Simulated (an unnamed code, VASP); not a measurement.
CrSeS in VASP and in the unnamed code

```
Cr S Se
1.0
     3.07768    0.00000    0.00000
    -1.53884    2.70594    0.00000
     0.00000    0.00000   30.25767
Cr S Se
1 1 1
Direct
  0.33382 0.66765 0.29942
  0.66641 0.33283 0.34637
  0.66643 0.33286 0.24655
```

Change from the starting cell: uniaxial_x strain -1.5%.

Alike in both runs: task single point; functional PBE; k mesh 12 × 12 × 1; occupations fermi-dirac, width 0.02 eV; no spin polarisation.

|  | VASP | unnamed code |
| --- | --- | --- |
| version | VASP 6.6.1 | unnamed code |
| potentials or method | VASP PAW PBE potentials, release 64 (Cr_pv, S, Se) | plane waves, PAW |
| plane-wave cutoff (eV) | 520 | 420 |
| valence electrons in the cell | 24 | 36 |

The unnamed code gave:

* gap on the k mesh at the Fermi level (eV): 0.89
* rms of the force components (eV/Å): 0.140

Task: What did VASP give for the same quantities?

Result: gap on the k mesh at the Fermi level (eV): 0.88; rms of the force components (eV/Å): 0.142.

Atom by atom the forces differ by 0.014 eV/Å (rms over components). With one functional, cell and mesh, what is left measures potentials, basis and numerics. VASP's potentials hold 24 valence electrons a cell and the unnamed code's 36, so a difference there can come from the potentials and not from the codes.

Run times:

|  | VASP | unnamed code |
| --- | --- | --- |
| wall time | not given | 16 s |
| run on | 1 core | 4 threads |
| processor | Intel Xeon (Emerald Rapids) | Arm Neoverse N1 |
| launch command | `mpirun -np 1 vasp_std > vasp.out` | `dft run input.yaml --threads 4 --pin off --max-ram 5529MiB --backend cpu --events-out ev --progress --plain --runs-dir out` |

Each time is that of a single run on a host shared with other jobs, which can slow it. A time includes anything else that the run computed. The unnamed code was a development build.
